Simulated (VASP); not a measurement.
Here is a VASP 6.6.1 calculation.

The input INCAR:

```
PREC = Accurate
ENCUT = 520
EDIFF = 1E-7
ISMEAR = 0
SIGMA = 0.1
LREAL = F
LASPH = T
NELM = 100
ALGO = Normal
ISIF = 2
LWAVE = F
LCHARG = F
GGA = PE
NBANDS = 36
```

Contents of KPOINTS:

```
regular mesh
0
Gamma
  12 12 6
```

POSCAR

```
GeW
1.0
    3.2663328417      0.0000000000      0.0000000000
    0.0000000000      3.2663328417      0.0000000000
    0.0000000000      0.0000000000      5.8299990041
Ge W
2 2
Direct
    0.5000000000      0.0000000000      0.3627308124
    0.0000000000      0.5000000000      0.6372691876
    0.5000000000      0.0000000000      0.8590358317
    0.0000000000      0.5000000000      0.1409641683
```

Potentials or basis: VASP PAW PBE potentials, release 64 (Ge_d, W_sv).

Run with:

```console
$ cat potpaw_PBE.64/Ge_d/POTCAR potpaw_PBE.64/W_sv/POTCAR > POTCAR
$ mpirun -np 1 vasp_std > vasp.out
```

Task: Predict the band gap on the k mesh.

Result: Zero (bands 28 and 29 overlap by 0.61 eV).

Task: Estimate the largest force.

Result: 0.014 eV/Å.

Task: Estimate the pressure.

Result: 0.3 GPa.

Forces in eV/Å, atoms in the order of the input:
```
Ge   0.000  0.000  0.014
Ge   0.000  0.000 -0.014
W    0.000  0.000 -0.003
W    0.000  0.000  0.003
```

Caveat: spin-orbit coupling is left out, which moves the levels of the heavy elements.

Time and hardware: the PBE single point behind this (4 atoms in its input) took 97 s on one MPI rank of AMD EPYC 9R45 (Zen 5). The host was shared with other jobs, which can slow a run.
